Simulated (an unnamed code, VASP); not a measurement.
Two plane-wave programs on B2As

```xyz
3
Lattice="3.3714 0.0000 0.0000 0.0000 3.3714 0.0000 0.0000 0.0000 17.3839" Properties=species:S:1:pos:R:3 pbc="T T T"
B     1.6857    1.6857    7.5000
B     0.0000    0.0000    9.8839
As    1.6857    0.0000    8.6920
```

Alike in both runs: task single point; functional PBEsol; k mesh 8 × 8 × 1; occupations gaussian, width 0.05 eV; no spin polarisation.

|  | VASP | unnamed code |
| --- | --- | --- |
| version | VASP 6.6.1 | unnamed code |
| potentials or method | VASP PAW PBE potentials, release 64 (B, As) | scalar-relativistic, plane waves, PAW |
| plane-wave cutoff (eV) | 520 | 420 |
| valence electrons in the cell | 11 | 21 |

|  | VASP | unnamed code | unnamed code less VASP |
| --- | --- | --- | --- |
| gap on the k mesh at the Fermi level (eV) | none | none | - |
| rms of the force components (eV/Å) | 0.400 | 0.426 | +0.0259 |

VASP's potentials were made for PBE, not for PBEsol. A gap of «none» marks a metal or a gap that the smearing closes. VASP's potentials hold 11 valence electrons a cell and the unnamed code's 21, so a difference there can come from the potentials and not from the codes. The unnamed code's warnings: xc potential rough in thin density.

How long it took:

|  | VASP | unnamed code |
| --- | --- | --- |
| wall time | not given | 18 s |
| run on | 1 core | 1 thread |
| processor | Intel Xeon 6975P-C (Granite Rapids) | Intel Xeon at 2.5 GHz (Skylake/Cascade Lake) |
| launch command | `mpirun -np 1 vasp_std > vasp.out` | `dft run input.yaml --threads 1 --pin off --max-ram 2560MiB --backend cpu --events-out ev --progress --plain --runs-dir out` |

Each run was timed once on a shared host, so it is rough. A run may also have computed things that aren't shown. The unnamed code was a development build. These times show the scale of the cost.
